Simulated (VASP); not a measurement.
# Gd (Im-3m) in VASP: relaxation of cell and atoms with PBE

Aim: the relaxation of cell and atoms of Gd with PBE.

All numbers are computed with VASP 6.6.1; they aren't measurements. Logs are shortened: lines on timing, memory, paths and dates and some standing lists are left out, and cuts for length are marked.

## Step 1: The cell of the first run

Symmetry: Im-3m, No. 229, cubic system. Conventional cell: a = 3.409 Å, b = 3.409 Å, c = 3.409 Å, α = 90.00°, β = 90.00°, γ = 90.00°. Gd (site symmetry m-3m) has 14 Gd at 2.95 to 3.41 Å within 3.9 Å.

This isn't the form of Gd at room conditions, which is hcp.

## Step 2: Relaxation of cell and atoms, PBE, collinear spin, ferromagnetic start, target pressure 36 GPa, at which the enthalpy is minimised

Input file INCAR:

```
SYSTEM = Gd
  ALGO = Normal
  EDIFF = 1E-6
  EDIFFG = -0.005
  ENCUT = 600
  GGA = PE
  IBRION = 2
  ISIF = 3
  ISMEAR = -1
  ISPIN = 2
  LASPH = .True.
  LCHARG = .False.
  LMAXMIX = 6
  LORBIT = 11
  LREAL = .False.
  LWAVE = .False.
  MAGMOM = 7
  NELM = 150
  NSW = 60
  PREC = Accurate
  PSTRESS = 360.0
  SIGMA = 0.05
```

Input file KPOINTS:

```
k-points
0
Gamma
  16 16 16
  0 0 0
```

Input file POSCAR:

```
Gd
1.0
   -1.7046995684      1.7046995684      1.7046995684
    1.7046995684     -1.7046995684      1.7046995684
    1.7046995684      1.7046995684     -1.7046995684
Gd
1
Direct
    0.0000000000      0.0000000000      0.0000000000
```

Potentials or basis: VASP PAW PBE potentials, release 64 (Gd).

Run with:

```
cat potpaw_PBE.64/Gd/POTCAR > POTCAR
mpirun -np 1 vasp_std > vasp.out
```

OUTCAR:

```text
SYSTEM = Gd
   EDIFF = 1E-6
   EDIFFG = -0.005
   ENCUT = 600
   GGA = PE
   IBRION = 2
   ISIF = 3
   ISMEAR = -1
   ISPIN = 2
   LASPH = .True.
   LORBIT = 11
   LREAL = .False.
   NELM = 150
   NSW = 60
   PREC = Accurate
   PSTRESS = 360.0

 ion  position               nearest neighbor table
   1  0.000  0.000  0.000-

  LATTYP: Found a body centered cubic cell.
 ALAT       =     3.4093991368

  Lattice vectors:

 A1 = (  -1.7046995684,   1.7046995684,   1.7046995684)
 A2 = (   1.7046995684,  -1.7046995684,   1.7046995684)
 A3 = (   1.7046995684,   1.7046995684,  -1.7046995684)

Analysis of symmetry for initial positions (statically):
=====================================================================
 Subroutine PRICEL returns:
 Original cell was already a primitive cell.

 Routine SETGRP: Setting up the symmetry group for a
 body centered cubic supercell.

 Subroutine GETGRP returns: Found 48 space group operations
 (whereof 48 operations were pure point group operations)
 out of a pool of 48 trial point group operations.

The static configuration has the point symmetry O_h .

Analysis of symmetry for dynamics (positions and initial velocities):
=====================================================================
 Subroutine PRICEL returns:
 Original cell was already a primitive cell.

 Routine SETGRP: Setting up the symmetry group for a
 body centered cubic supercell.

 Subroutine GETGRP returns: Found 48 space group operations
 (whereof 48 operations were pure point group operations)
 out of a pool of 48 trial point group operations.

The dynamic configuration has the point symmetry O_h .

Analysis of structural, dynamic, and magnetic symmetry:
=====================================================================
 Subroutine PRICEL returns:
 Original cell was already a primitive cell.

 Routine SETGRP: Setting up the symmetry group for a
 body centered cubic supercell.

 Subroutine GETGRP returns: Found 48 space group operations
 (whereof 48 operations were pure point group operations)
 out of a pool of 48 trial point group operations.

The overall configuration has the point symmetry O_h .

 Subroutine INISYM returns: Found 48 space group operations
 (whereof 48 operations are pure point group operations),
 and found     1 'primitive' translations

----------------------------------------------------------------------------------------

                                     Primitive cell

  volume of cell :      19.8154

  direct lattice vectors                    reciprocal lattice vectors
    -1.704699568  1.704699568  1.704699568     0.000000000  0.293306814  0.293306814
     1.704699568 -1.704699568  1.704699568     0.293306814  0.000000000  0.293306814
     1.704699568  1.704699568 -1.704699568     0.293306814  0.293306814  0.000000000

  length of vectors
     2.952626264  2.952626264  2.952626264     0.414798475  0.414798475  0.414798475

  position of ions in fractional coordinates (direct lattice)
     0.000000000  0.000000000  0.000000000

  ion indices of the primitive-cell ions
   primitive index   ion index
                 1           1

----------------------------------------------------------------------------------------

 KPOINTS: k-points

Automatic generation of k-mesh.
 Grid dimensions read from file:
 generate k-points for:   16   16   16

 Generating k-lattice:

  Cartesian coordinates                     Fractional coordinates (reciprocal lattice)
     0.000000000  0.018331676  0.018331676     0.062500000  0.000000000  0.000000000
     0.018331676  0.000000000  0.018331676     0.000000000  0.062500000  0.000000000
     0.018331676  0.018331676  0.000000000     0.000000000  0.000000000  0.062500000

  Length of vectors
     0.025924905  0.025924905  0.025924905

  Shift w.r.t. Gamma in fractional coordinates (k-lattice)
     0.000000000  0.000000000  0.000000000

 Subroutine IBZKPT returns following result:
 ===========================================

 Found    145 irreducible k-points:

 Following reciprocal coordinates:
            Coordinates               Weight
  0.000000  0.000000  0.000000      1.000000
  0.062500  0.000000  0.000000     12.000000
  0.125000  0.000000  0.000000     12.000000
  0.187500  0.000000  0.000000     12.000000
  0.250000  0.000000  0.000000     12.000000
  0.312500  0.000000  0.000000     12.000000
[... 16 lines left out ...]
  0.187500  0.187500  0.000000     24.000000
  0.250000  0.187500  0.000000     48.000000
 [... further k-points ...]
   k-points           NKPTS =    145   k-points in BZ     NKDIM =    145   number of bands    NBANDS=     17
   number of dos      NEDOS =    301   number of ions     NIONS =      1
   total plane-waves  NPLWV =  13824
   dimension x,y,z NGX =    24 NGY =   24 NGZ =   24
   dimension x,y,z NGXF=    48 NGYF=   48 NGZF=   48
   ions per type =               1
   NGX,Y,Z   is equivalent  to a cutoff of  13.51, 13.51, 13.51 a.u.
   NGXF,Y,Z  is equivalent  to a cutoff of  27.03, 27.03, 27.03 a.u.
 SYSTEM =  Gd
   PREC   = accura    normal or accurate (medium, high low for compatibility)
   ISTART =      0    job   : 0-new  1-cont  2-samecut
   ICHARG =      2    charge: 1-file 2-atom 10-const
   ISPIN  =      2    spin polarized calculation?
   LNONCOLLINEAR =      F non collinear calculations
   LSORBIT =      F    spin-orbit coupling
   LASPH  =      T    aspherical Exc in radial PAW
   ENCUT  =  600.0 eV  44.10 Ry    6.64 a.u.   5.90  5.90  5.90*2*pi/ulx,y,z
   NELM   =    150;   NELMIN=  2; NELMDL= -5     # of ELM steps
   EDIFF  = 0.1E-05   stopping-criterion for ELM
   LREAL  =      F    real-space projection
   EDIFFG = -.5E-02   stopping-criterion for IOM
   NSW    =     60    number of steps for IOM
   IBRION =      2    ionic relax: 0-MD 1-quasi-New 2-CG
   NFREE  =      1    steps in history (QN), initial steepest desc. (CG)
   ISIF   =      3    stress and relaxation
   ISYM   =      2    0-nonsym 1-usesym 2-fastsym
   POTIM  = 0.5000    time-step for ionic-motion
   TEBEG  =    0.0;   TEEND  =   0.0 temperature during run
   PSTRESS=  360.0 pullay stress
   NELECT =      18.0000    total number of electrons
   NUPDOWN=      -1.0000    fix difference up-down
   EMIN   =  10.00;   EMAX   =-10.00  energy-range for DOS
   EFERMI =   0.00;   METHOD = LEGACY
   ISMEAR =    -1;   SIGMA  =   0.05  broadening in eV -4-tet -1-fermi 0-gaus
   EFERMI_NEDOS =   21; number of points for ismear=-14 and -15
   IALGO  =     38    algorithm
   IMIX   =      4    mixing-type and parameters
     AMIX     =   0.40;   BMIX     =  1.00
     AMIX_MAG =   1.60;   BMIX_MAG =  1.00
  volume/ion in A,a.u.               =      19.82       133.72
  Fermi-wavevector in a.u.,A,eV,Ry     =   1.585494  2.996148 34.202187  2.513790
  Thomas-Fermi vector in A             =   2.684950
   LORBIT       =     11    0 simple, 1 ext, 2 COOP (PROOUT), +10 PAW based schemes
   GGA     = PE    functional components
   LHFCALC =     F    Hartree Fock is set to
   AEXX    =    0.0000 exact exchange contribution
   IVDW    =     0    specifies the selected vdW correction
   LEPSILON=     F    determine dielectric tensor
   LRPA    =     F    only Hartree local field effects (RPA)
 conjugate gradient relaxation of ions
 spin polarized calculation
  energy-cutoff  :      600.00
  volume of cell :       19.82
 maximum number of plane-waves:       682
   NGX = 11   NGY = 11   NGZ = 11

--------------------------------------- Ionic step        1  -------------------------------------------

 number of electron      17.9999994 magnetization       7.4765683

 Free energy of the ion-electron system (eV)
  ---------------------------------------------------
  ext. energy  EPLUGINS =         0.00000000
  ---------------------------------------------------
  free energy    TOTEN  =       -10.47421897 eV

  energy without entropy =      -10.46334052  energy(sigma->0) =      -10.46877975

------------------------ aborting loop because EDIFF is reached ----------------------------------------

  FORCE on cell =-STRESS in cart. coord.  units (eV):
  Direction    XX          YY          ZZ          XY          YZ          ZX
  --------------------------------------------------------------------------------------
  -------------------------------------------------------------------------------------
  Total        4.9022711      4.9022711      4.9022711      0.0000000     -0.0000000     -0.0000000
  in kB      396.3732701    396.3732701    396.3732701      0.0000000     -0.0000000     -0.0000000
  external PRESSURE =      36.3732701 kB  Pullay stress =     360.0000000 kB

 VOLUME and BASIS-vectors are now :
 -----------------------------------------------------------------------------
  energy-cutoff  :      600.00
  volume of cell :       19.82
      direct lattice vectors                 reciprocal lattice vectors
    -1.704699568  1.704699568  1.704699568     0.000000000  0.293306814  0.293306814
     1.704699568 -1.704699568  1.704699568     0.293306814  0.000000000  0.293306814
     1.704699568  1.704699568 -1.704699568     0.293306814  0.293306814  0.000000000
[... 44 lines left out ...]
  FREE ENERGIE OF THE ION-ELECTRON SYSTEM (eV)
  ---------------------------------------------------
  free  energy   TOTEN  =       -10.7652409750 eV

  energy  without entropy=      -10.7551436608  energy(sigma->0) =      -10.76019232

  enthalpy is  TOTEN    =        -6.0166077858 eV   P V=        4.7486331892

--------------------------------------- Ionic step        3  -------------------------------------------

 number of electron      18.0000000 magnetization       7.4864986

 Free energy of the ion-electron system (eV)
  ---------------------------------------------------
  ext. energy  EPLUGINS =         0.00000000
  ---------------------------------------------------
  free energy    TOTEN  =       -10.60277105 eV

  energy without entropy =      -10.59229180  energy(sigma->0) =      -10.59753142

 E-fermi :   5.6865     XC(G=0): -12.3807

 val. band max:        5.6726189137   @ k =   0.1875   0.0625   0.0625
 cond. band min:       5.6870876262   @ k =  -0.3750   0.3750   0.1875
 fundamental gap:      0.0144687125
 Fermi energy:         5.6864563522

 spin component 1

 k-point     1 :       0.0000    0.0000    0.0000
  band No.  band energies     occupation
      1     -39.2077      1.00000
      2     -15.1567      1.00000
      3     -15.1567      1.00000
      4     -15.1567      1.00000
      5       0.5074      1.00000
      6       1.3295      1.00000
[... 9 lines left out ...]
     16      10.8553      0.00000
     17      10.8553      0.00000
[... 441 lines left out ...]
 k-point    24 :       0.2500    0.1875    0.0000
  band No.  band energies     occupation
      1     -38.7890      1.00000
      2     -17.4198      1.00000
      3     -16.1166      1.00000
      4     -15.4263      1.00000
      5       1.4167      1.00000
      6       1.4601      1.00000
[... 9 lines left out ...]
     16      12.3461      0.00000
     17      14.6977      0.00000

 [... further k-points ...]

 spin component 2

 k-point     1 :       0.0000    0.0000    0.0000
  band No.  band energies     occupation
      1     -36.0545      1.00000
      2     -12.6714      1.00000
      3     -12.6714      1.00000
      4     -12.6714      1.00000
      5       1.6851      1.00000
      6       6.3975      0.00000
[... 9 lines left out ...]
     16      11.9502      0.00000
     17      11.9502      0.00000
[... 482 lines left out ...]
 POSITION                                       TOTAL-FORCE (eV/Angst)
 -----------------------------------------------------------------------------------
      0.00000      0.00000      0.00000         0.000000     -0.000000     -0.000000
 -----------------------------------------------------------------------------------
    total drift:                                0.000000      0.000000     -0.000000

  FREE ENERGIE OF THE ION-ELECTRON SYSTEM (eV)
  ---------------------------------------------------
  free  energy   TOTEN  =       -10.6027710460 eV

  energy  without entropy=      -10.5922918002  energy(sigma->0) =      -10.59753142

  enthalpy is  TOTEN    =        -6.0278598339 eV   P V=        4.5749112121

 reached required accuracy - stopping structural energy minimisation

 total charge

# of ion       s       p       d       f       tot
--------------------------------------------------
    1        2.100   5.524   0.958   6.988  15.570

 magnetization (x)

# of ion       s       p       d       f       tot
--------------------------------------------------
    1        0.011  -0.044   0.286   6.748   7.002
```

Wall time 6.7 min (1 thread of Intel Xeon Platinum 8488C (Sapphire Rapids), shared host); peak memory 0.25 GiB.

What came out:

* Free energy: -10.6028 eV
* Relaxed volume: 20.36 Å³/atom
* Relaxed cell: a = 2.979 Å, b = 2.979 Å, c = 2.979 Å, α = 109.47°, β = 109.47°, γ = 109.47°
* Space group after relaxing (to 0.1 Å): Im-3m (No. 229)
* Energy change on relaxing (the run minimises the enthalpy): -128.6 meV/atom
* Ionic steps: 3
* Pressure after relaxing: 36.0 GPa
* Net moment: 7.49 μB per cell
* Site moments: Gd +7.00 μB
* Valence electrons inside the program's atomic spheres: Gd 15.57

Step by step:
```tsv
step	energy change (eV)	largest force (eV/Å)	pressure (GPa)	volume (Å³)
1	0.0000	0.0000	39.64	19.82
2	-0.2910	0.0000	31.53	21.13
3	-0.1286	0.0000	35.99	20.36
```

Final structure:
```cif
data_structure
_symmetry_space_group_name_H-M 'P 1'
_symmetry_Int_Tables_number 1
_cell_length_a 2.9795
_cell_length_b 2.9795
_cell_length_c 2.9795
_cell_angle_alpha 109.471
_cell_angle_beta 109.471
_cell_angle_gamma 109.471
_cell_volume 20.36
loop_
_atom_site_label
_atom_site_type_symbol
_atom_site_fract_x
_atom_site_fract_y
_atom_site_fract_z
_atom_site_occupancy
Gd1 Gd 0.00000 0.00000 0.00000 1
```

Caveat: the cell is relaxed towards a set pressure, so the run minimises the enthalpy, not the energy; spin-orbit coupling is left out, which moves the levels of the heavy elements; semilocal functionals describe open f shells poorly, which spoils levels, moments and volumes. The state reached can hang on the start; a lower one may exist.
